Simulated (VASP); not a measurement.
# KPrI4 (F-43m) in VASP: a series of runs

Runs on KPrI4. Level: PBE. Tasks: single point.

Program: VASP 6.6.1. These are calculated values, not measurements. Logs are shortened: lines on timing, memory, paths and dates and some standing lists are left out, and cuts for length are marked.

## Step 1: The cell of the first run

Symmetry: F-43m, No. 216, cubic system. Conventional cell: a = 9.981 Å, b = 9.981 Å, c = 9.981 Å, α = 90.00°, β = 90.00°, γ = 90.00°. K (site symmetry -43m) has 12 I at 4.14 Å and 4 Pr at 4.32 Å within 5.4 Å. Pr (site symmetry -43m) has 12 I at 4.14 Å and 4 K at 4.32 Å within 5.4 Å. Within 4.6 Å of I (site symmetry 3m) lie 6 I at 3.53 Å and 3 K at 4.14 Å and 3 Pr at 4.14 Å.

The cell was built from a structure type or drawn by symmetry, and may not be a known phase.

## Step 2: Single point, PBE

INCAR

```
PREC = Accurate
ENCUT = 500
EDIFF = 1E-6
ISMEAR = 0
SIGMA = 0.15
LREAL = F
LASPH = T
NELM = 200
ALGO = Normal
ISIF = 2
LWAVE = F
LCHARG = T
GGA = PE
LELF = T
LVHAR = T
NBANDS = 33
GGA_COMPAT = F
LMAXMIX = 6
```

KPOINTS

```
regular mesh
0
Gamma
  2 2 2
```

POSCAR

```
KPrI4
1.0
    0.0000000000      4.9905011500      4.9905011500
    4.9905011500      0.0000000000      4.9905011500
    4.9905011500      4.9905011500      0.0000000000
K Pr I
1 1 4
Direct
    0.7500000000      0.7500000000      0.7500000000
    0.0000000000      0.0000000000      0.0000000000
    0.8749721900      0.3750092700      0.3750092700
    0.3750092700      0.3750092700      0.3750092700
    0.3750092700      0.8749721900      0.3750092700
    0.3750092700      0.3750092700      0.8749721900
```

Potentials or basis: VASP PAW PBE potentials, release 64 (K_sv, Pr_3, I), 4f in core.

The run is started by

```console
$ cat potpaw_PBE.64/K_sv/POTCAR potpaw_PBE.64/Pr_3/POTCAR potpaw_PBE.64/I/POTCAR > POTCAR
$ mpirun -np 1 vasp_std > vasp.out
```

OUTCAR:

```text
PREC = Accurate
   ENCUT = 500
   EDIFF = 1E-6
   ISMEAR = 0
   LREAL = F
   LASPH = T
   NELM = 200
   ISIF = 2
   GGA = PE

 ion  position               nearest neighbor table
   1  0.750  0.750  0.750-
   2  0.000  0.000  0.000-
   3  0.875  0.375  0.375-   4 3.53   5 3.53   6 3.53   4 3.53   6 3.53   5 3.53
   4  0.375  0.375  0.375-   3 3.53   5 3.53   6 3.53   6 3.53   5 3.53   3 3.53
   5  0.375  0.875  0.375-   3 3.53   4 3.53   6 3.53   6 3.53   4 3.53   3 3.53
   6  0.375  0.375  0.875-   3 3.53   4 3.53   5 3.53   4 3.53   5 3.53   3 3.53

  LATTYP: Found a face centered cubic cell.
 ALAT       =     9.9810023000

  Lattice vectors:

 A1 = (   0.0000000000,   4.9905011500,   4.9905011500)
 A2 = (   4.9905011500,   0.0000000000,   4.9905011500)
 A3 = (   4.9905011500,   4.9905011500,   0.0000000000)

Analysis of symmetry for initial positions (statically):
=====================================================================
 Subroutine PRICEL returns:
 Original cell was already a primitive cell.

 Routine SETGRP: Setting up the symmetry group for a
 face centered cubic supercell.

 Subroutine GETGRP returns: Found 24 space group operations
 (whereof 24 operations were pure point group operations)
 out of a pool of 48 trial point group operations.

The static configuration has the point symmetry T_d .

Analysis of symmetry for dynamics (positions and initial velocities):
=====================================================================
 Subroutine PRICEL returns:
 Original cell was already a primitive cell.

 Routine SETGRP: Setting up the symmetry group for a
 face centered cubic supercell.

 Subroutine GETGRP returns: Found 24 space group operations
 (whereof 24 operations were pure point group operations)
 out of a pool of 48 trial point group operations.

The dynamic configuration has the point symmetry T_d .

 Subroutine INISYM returns: Found 24 space group operations
 (whereof 24 operations are pure point group operations),
 and found     1 'primitive' translations

----------------------------------------------------------------------------------------

                                     Primitive cell

  volume of cell :     248.5779

  direct lattice vectors                    reciprocal lattice vectors
     0.000000000  4.990501150  4.990501150    -0.100190339  0.100190339  0.100190339
     4.990501150  0.000000000  4.990501150     0.100190339 -0.100190339  0.100190339
     4.990501150  4.990501150  0.000000000     0.100190339  0.100190339 -0.100190339

  length of vectors
     7.057634409  7.057634409  7.057634409     0.173534757  0.173534757  0.173534757

  position of ions in fractional coordinates (direct lattice)
     0.750000000  0.750000000  0.750000000
     0.000000000  0.000000000  0.000000000
     0.874972190  0.375009270  0.375009270
     0.375009270  0.375009270  0.375009270
     0.375009270  0.874972190  0.375009270
     0.375009270  0.375009270  0.874972190

  ion indices of the primitive-cell ions
   primitive index   ion index
                 1           1
                 2           2
                 3           3
                 4           4
                 5           5
                 6           6

----------------------------------------------------------------------------------------

 KPOINTS: regular mesh

Automatic generation of k-mesh.
 Grid dimensions read from file:
 generate k-points for:    2    2    2

 Generating k-lattice:

  Cartesian coordinates                     Fractional coordinates (reciprocal lattice)
    -0.050095169  0.050095169  0.050095169     0.500000000  0.000000000  0.000000000
     0.050095169 -0.050095169  0.050095169     0.000000000  0.500000000  0.000000000
     0.050095169  0.050095169 -0.050095169     0.000000000  0.000000000  0.500000000

  Length of vectors
     0.086767378  0.086767378  0.086767378

  Shift w.r.t. Gamma in fractional coordinates (k-lattice)
     0.000000000  0.000000000  0.000000000

 Subroutine IBZKPT returns following result:
 ===========================================

 Found      3 irreducible k-points:

 Following reciprocal coordinates:
            Coordinates               Weight
  0.000000  0.000000  0.000000      1.000000
  0.500000  0.000000  0.000000      4.000000
  0.500000  0.500000  0.000000      3.000000
   k-points           NKPTS =      3   k-points in BZ     NKDIM =      3   number of bands    NBANDS=     33
   number of dos      NEDOS =    301   number of ions     NIONS =      6
   total plane-waves  NPLWV = 157464
   dimension x,y,z NGX =    54 NGY =   54 NGZ =   54
   dimension x,y,z NGXF=   108 NGYF=  108 NGZF=  108
   ions per type =               1   1   4
   NGX,Y,Z   is equivalent  to a cutoff of  12.72, 12.72, 12.72 a.u.
   NGXF,Y,Z  is equivalent  to a cutoff of  25.44, 25.44, 25.44 a.u.
 SYSTEM =  unknown system
   PREC   = accura    normal or accurate (medium, high low for compatibility)
   ISTART =      0    job   : 0-new  1-cont  2-samecut
   ICHARG =      2    charge: 1-file 2-atom 10-const
   ISPIN  =      1    spin polarized calculation?
   LNONCOLLINEAR =      F non collinear calculations
   LSORBIT =      F    spin-orbit coupling
   LASPH  =      T    aspherical Exc in radial PAW
   ENCUT  =  500.0 eV  36.75 Ry    6.06 a.u.  12.87 12.87 12.87*2*pi/ulx,y,z
   NELM   =    200;   NELMIN=  2; NELMDL= -5     # of ELM steps
   EDIFF  = 0.1E-05   stopping-criterion for ELM
   LREAL  =      F    real-space projection
   EDIFFG = 0.1E-04   stopping-criterion for IOM
   NSW    =      0    number of steps for IOM
   IBRION =     -1    ionic relax: 0-MD 1-quasi-New 2-CG
   NFREE  =      0    steps in history (QN), initial steepest desc. (CG)
   ISIF   =      2    stress and relaxation
   ISYM   =      2    0-nonsym 1-usesym 2-fastsym
   POTIM  = 0.5000    time-step for ionic-motion
   TEBEG  =    0.0;   TEEND  =   0.0 temperature during run
   PSTRESS=    0.0 pullay stress
   NELECT =      48.0000    total number of electrons
   NUPDOWN=      -1.0000    fix difference up-down
   EMIN   =  10.00;   EMAX   =-10.00  energy-range for DOS
   EFERMI =   0.00;   METHOD = LEGACY
   ISMEAR =     0;   SIGMA  =   0.15  broadening in eV -4-tet -1-fermi 0-gaus
   EFERMI_NEDOS =   21; number of points for ismear=-14 and -15
   IALGO  =     38    algorithm
   IMIX   =      4    mixing-type and parameters
     AMIX     =   0.40;   BMIX     =  1.00
     AMIX_MAG =   1.60;   BMIX_MAG =  1.00
  volume/ion in A,a.u.               =      41.43       279.58
  Fermi-wavevector in a.u.,A,eV,Ry     =   0.946240  1.788133 12.182238  0.895369
  Thomas-Fermi vector in A             =   2.074218
   LORBIT       =      0    0 simple, 1 ext, 2 COOP (PROOUT), +10 PAW based schemes
   GGA     = PE    functional components
   LHFCALC =     F    Hartree Fock is set to
   AEXX    =    0.0000 exact exchange contribution
   IVDW    =     0    specifies the selected vdW correction
   LEPSILON=     F    determine dielectric tensor
   LRPA    =     F    only Hartree local field effects (RPA)
 non-spin polarized calculation
 Gauss-broadening in eV      SIGMA  =   0.15
  energy-cutoff  :      500.00
  volume of cell :      248.58
 maximum number of plane-waves:      6346
 NGX is ok and might be reduce to    54
   NGX = 25   NGY = 25   NGZ = 25

 number of electron      48.0000003 magnetization

 Free energy of the ion-electron system (eV)
  ---------------------------------------------------
  ext. energy  EPLUGINS =         0.00000000
  ---------------------------------------------------
  free energy    TOTEN  =       -12.65108579 eV

  energy without entropy =      -12.53646132  energy(sigma->0) =      -12.59377355

 E-fermi :   3.6748     XC(G=0):  -8.1560

 val. band max:        3.6473572600   @ k =   0.5000   0.0000   0.0000
 cond. band min:       3.7583345408   @ k =   0.0000   0.0000   0.0000
 fundamental gap:      0.1109772808
 Fermi energy:         3.6747522216

 k-point     1 :       0.0000    0.0000    0.0000
  band No.  band energies     occupation
      1     -35.2764      2.00000
      2     -27.9745      2.00000
      3     -17.0774      2.00000
      4     -17.0774      2.00000
      5     -17.0774      2.00000
      6     -11.4488      2.00000
[... 25 lines left out ...]
     32       6.3627      0.00000
     33       6.3627      0.00000

 k-point     2 :       0.5000    0.0000    0.0000
  band No.  band energies     occupation
      1     -35.2764      2.00000
      2     -27.9745      2.00000
      3     -17.0784      2.00000
      4     -17.0775      2.00000
      5     -17.0775      2.00000
      6     -11.4548      2.00000
[... 25 lines left out ...]
     32       7.4863      0.00000
     33       7.4863      0.00000

 k-point     3 :       0.5000    0.5000    0.0000
  band No.  band energies     occupation
      1     -35.2764      2.00000
      2     -27.9745      2.00000
      3     -17.0782      2.00000
      4     -17.0778      2.00000
      5     -17.0778      2.00000
      6     -11.4536      2.00000
[... 25 lines left out ...]
     32       7.3613      0.00000
     33       7.3613      0.00000

------------------------ aborting loop because EDIFF is reached ----------------------------------------

  FORCE on cell =-STRESS in cart. coord.  units (eV):
  Direction    XX          YY          ZZ          XY          YZ          ZX
  --------------------------------------------------------------------------------------
  -------------------------------------------------------------------------------------
  Total        0.7980998      0.7980998      0.7980998      0.0000000      0.0000000      0.0000000
  in kB        5.1440513      5.1440513      5.1440513      0.0000000      0.0000000      0.0000000
  external PRESSURE =       5.1440513 kB  Pullay stress =       0.0000000 kB

 VOLUME and BASIS-vectors are now :
 -----------------------------------------------------------------------------
  energy-cutoff  :      500.00
  volume of cell :      248.58
      direct lattice vectors                 reciprocal lattice vectors
     0.000000000  4.990501150  4.990501150    -0.100190339  0.100190339  0.100190339
     4.990501150  0.000000000  4.990501150     0.100190339 -0.100190339  0.100190339
     4.990501150  4.990501150  0.000000000     0.100190339  0.100190339 -0.100190339

 POSITION                                       TOTAL-FORCE (eV/Angst)
 -----------------------------------------------------------------------------------
      7.48575      7.48575      7.48575        -0.000000      0.000000      0.000000
      0.00000      0.00000      0.00000         0.000000      0.000000      0.000000
      3.74297      6.23803      6.23803        -0.036540      0.036540      0.036540
      3.74297      3.74297      3.74297        -0.036540     -0.036540     -0.036540
      6.23803      3.74297      6.23803         0.036540     -0.036540      0.036540
      6.23803      6.23803      3.74297         0.036540      0.036540     -0.036540
 -----------------------------------------------------------------------------------
    total drift:                                0.000000      0.000000      0.000000

  FREE ENERGIE OF THE ION-ELECTRON SYSTEM (eV)
  ---------------------------------------------------
  free  energy   TOTEN  =       -12.6510857919 eV

  energy  without entropy=      -12.5364613161  energy(sigma->0) =      -12.59377355
```

Wall time 79 s (1 thread of Intel Xeon Platinum 8488C (Sapphire Rapids), shared host); peak memory 0.4 GiB.

What came out:

| Quantity | Value |
| --- | --- |
| Free energy | -12.6511 eV |
| Pressure | 0.5 GPa |
| Band gap on the k mesh | zero (bands 24 and 25 overlap by 0.11 eV) |

Caveat: the k points lie up to 0.55 Å⁻¹ apart; spin-orbit coupling is left out, which moves the levels of the heavy elements; the 4f electrons are frozen in the core, so they carry no moment and show no levels; the run has no spin polarisation. Spin polarisation is off, so any magnetic state and its effect on volume and gap are missing.

## Step 3: Single point, PBE

This run uses another cell than the first one, of 42.33 Å³/atom.

INCAR

```
SYSTEM = KPrI4
PREC     = Accurate       ! precision mode
ENCUT    = 500            ! plane-wave cutoff, eV
EDIFF    = 1E-6           ! SCF threshold, eV
ISMEAR   = 0              ! smearing method
SIGMA    = 0.15           ! smearing width, eV
LREAL    = .FALSE.        ! projectors in reciprocal space
LASPH    = .TRUE.         ! aspherical terms in the spheres
NELM     = 200            ! most SCF steps
ALGO     = Normal         ! electronic algorithm
ISIF     = 2              ! what is computed and relaxed
LWAVE    = .FALSE.        ! write WAVECAR
LCHARG   = .FALSE.        ! write CHGCAR
GGA      = PE             ! functional
NBANDS   = 33             ! bands
GGA_COMPAT= .FALSE.      
LMAXMIX  = 6              ! l up to which the mixer works
```

KPOINTS

```
Automatic mesh
0
G
  2 2 2
  0 0 0
```

POSCAR

```
KPrI4
1.0
    0.0000000000      5.0264296197      5.0264296197
    5.0264296197      0.0000000000      5.0264296197
    5.0264296197      5.0264296197      0.0000000000
K Pr I
1 1 4
Direct
    0.0000000000      0.0000000000      0.0000000000
    0.2500000000      0.2500000000      0.2500000000
    0.1254854520      0.6248381827      0.6248381827
    0.6248381827      0.6248381827      0.6248381827
    0.6248381827      0.1254854520      0.6248381827
    0.6248381827      0.6248381827      0.1254854520
```

Potentials or basis: VASP PAW PBE potentials, release 64 (K_sv, Pr_3, I), 4f in core.

The run is started by

```console
$ cat potpaw_PBE.64/K_sv/POTCAR potpaw_PBE.64/Pr_3/POTCAR potpaw_PBE.64/I/POTCAR > POTCAR
$ mpirun -np 1 vasp_std > vasp.out
```

Wall time 68 s (1 thread of Intel Xeon Platinum 8488C (Sapphire Rapids), shared host); peak memory 0.39 GiB.

Results (log left out):

```yaml
Free_energy: -12.6624 eV
Pressure: 0.1 GPa
Largest_force: 0.032 eV/Å
Band_gap_on_the_k_mesh: zero (bands 24 and 25 overlap by 0.10 eV)
```

Forces on the atoms (eV/Å):
```
K    0.000  0.000  0.000
Pr   0.000  0.000  0.000
I   -0.019  0.019  0.019
I   -0.019 -0.019 -0.019
I    0.019 -0.019  0.019
I    0.019  0.019 -0.019
```

Levels at points of the mesh, in eV from the Fermi level:
| k point | band 22 | band 23 | band 24 | band 25 | band 26 | band 27 |
| --- | --- | --- | --- | --- | --- | --- |
| (0.00, 0.00, 0.00) | -0.56 | 0.07 | 0.07 | 0.07 | 0.48 | 0.48 |
| (0.50, 0.00, 0.00) | -0.79 | -0.13 | -0.13 | -0.02 | 0.66 | 0.66 |
| (0.50, 0.50, 0.00) | -2.34 | -0.21 | -0.21 | 0.32 | 0.37 | 0.37 |

Caveat: the k points lie up to 0.54 Å⁻¹ apart; spin-orbit coupling is left out, which moves the levels of the heavy elements; the 4f electrons are frozen in the core, so they carry no moment and show no levels; the run has no spin polarisation. Spin polarisation is off, so any magnetic state and its effect on volume and gap are missing.

## Step 4: Single point, PBE

This run uses another cell than the first one, of 42.84 Å³/atom.

INCAR

```
SYSTEM = KPrI4
ALGO = Normal
EDIFF = 1E-6
ENCUT = 500
GGA = PE
GGA_COMPAT = .False.
ISIF = 2
ISMEAR = 0
LASPH = .True.
LCHARG = .True.
LELF = .True.
LMAXMIX = 6
LREAL = .False.
LVHAR = .True.
LWAVE = .False.
NBANDS = 33
NELM = 200
PREC = Accurate
SIGMA = 0.15
```

KPOINTS

```
k-points
0
Gamma
  2 2 2
  0 0 0
```

POSCAR

```
KPrI4
1.0
    0.0000000000      5.0466682300      5.0466682300
    5.0466682300      0.0000000000      5.0466682300
    5.0466682300      5.0466682300      0.0000000000
K Pr I
1 1 4
Direct
    0.5000000000      0.5000000000      0.5000000000
    0.7500000000      0.7500000000      0.7500000000
    0.1248150675      0.6255547975      0.1248150675
    0.1248150675      0.1248150675      0.6255547975
    0.1248150675      0.1248150675      0.1248150675
    0.6255547975      0.1248150675      0.1248150675
```

The run is started by

```console
$ cat potpaw_PBE.64/K_sv/POTCAR potpaw_PBE.64/Pr_3/POTCAR potpaw_PBE.64/I/POTCAR > POTCAR
$ mpirun -np 1 vasp_std > vasp.out
```

It took 77 s on 1 thread of Intel Xeon Platinum 8488C (Sapphire Rapids), shared host; peak memory 0.39 GiB.

Results (log left out):

```yaml
Free_energy: -12.6629 eV
Pressure: -0.1 GPa
Largest_force: 0.029 eV/Å
Band_gap_on_the_k_mesh: zero (bands 24 and 25 overlap by 0.09 eV)
```

Forces on the atoms (eV/Å):
```
K    0.000  0.000  0.000
Pr   0.000  0.000  0.000
I    0.017 -0.017  0.017
I    0.017  0.017 -0.017
I   -0.017 -0.017 -0.017
I   -0.017  0.017  0.017
```

Levels at points of the mesh, in eV from the Fermi level:
```tsv
k point	band 22	band 23	band 24	band 25	band 26	band 27
(0.00, 0.00, 0.00)	-0.55	0.07	0.07	0.07	0.46	0.46
(0.50, 0.00, 0.00)	-0.78	-0.13	-0.13	-0.02	0.65	0.65
(0.50, 0.50, 0.00)	-2.30	-0.21	-0.21	0.31	0.36	0.36
```

Caveat: the k points lie up to 0.54 Å⁻¹ apart; spin-orbit coupling is left out, which moves the levels of the heavy elements; the 4f electrons are frozen in the core, so they carry no moment and show no levels; the run has no spin polarisation. Spin polarisation is off, so any magnetic state and its effect on volume and gap are missing.

## Step 5: Summary

| cell | gap on the mesh (eV) | pressure (GPa) | largest force (eV/Å) |
| --- | --- | --- | --- |
| a = 7.058 Å, angles 60.0°, 6 atoms | none | 0.5 | - |
| a = 7.108 Å, angles 60.0°, 6 atoms | none | 0.1 | 0.03 |
| a = 7.137 Å, angles 60.0°, 6 atoms | none | -0.1 | 0.03 |

Alike in all rows: task single point; level PBE; potentials or basis VASP PAW PBE potentials, release 64 (K_sv, Pr_3, I), 4f in core; no spin polarisation; k mesh 2 × 2 × 2; cutoff (eV) 500; smearing gaussian 0.15 eV.

Caveats: all runs use coarse meshes; spin-orbit coupling is left out, which moves the levels of the heavy elements; the 4f electrons are frozen in the core, so they carry no moment and show no levels; the run has no spin polarisation.

Absolute energies hang on the potentials; compare differences alone.
